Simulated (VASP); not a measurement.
**Ti: single point with LDA**

The system is Ti.

```
CELL_PARAMETERS angstrom
0.00000 2.03000 1.98940
2.03000 0.00000 1.98940
2.03000 2.03000 0.00000
ATOMIC_POSITIONS crystal
Ti 0.00000 0.00000 0.00000
```

This cell differs from its parent crystal: zz strain of -2 %.

```
Program                : VASP 6.6.1
Task                   : single point
Functional             : LDA
Potentials or basis    : VASP PAW LDA potentials, release 64 (Ti_sv)
Cutoff                 : 500 eV
k mesh                 : 14 × 14 × 14
Occupations            : fermi-dirac, width 0.05 eV
Spin                   : no spin polarisation
Dipole correction      : no
Further INCAR settings : ALGO = Normal; EDIFF = 1e-06; NBANDS = 12
```

The pressure is -2.9 GPa and the band gap on the k mesh is zero (bands 6 and 7 overlap by 1.30 eV).

Stress tensor (GPa, compression positive):
```
-3.05  0.00  0.00
 0.00 -3.05  0.00
 0.00  0.00 -2.49
```

Levels at points of the mesh, in eV from the Fermi level:
```csv
k point,band 2,band 3,band 4,band 5,band 6,band 7,band 8,band 9,band 10,band 11
"(0.00, 0.00, 0.00)",-32.08,-32.08,-32.07,-6.14,0.83,0.83,1.00,2.52,2.72,15.68
"(0.50, 0.00, 0.00)",-32.91,-32.19,-32.17,-2.71,0.65,0.84,0.90,3.77,3.85,8.81
"(0.50, 0.50, 0.00)",-32.85,-32.38,-32.38,-2.78,-1.91,3.46,3.78,4.14,4.14,11.53
"(0.50, 0.00, 0.50)",-32.85,-32.37,-32.34,-2.78,-1.87,3.07,3.79,4.06,4.19,11.15
```

It took 23 s on 1 thread of Intel Xeon 8481C (shared host), peak memory 0.16 GiB.

Caveat: the cell differs from its parent crystal (zz strain of -2 %).
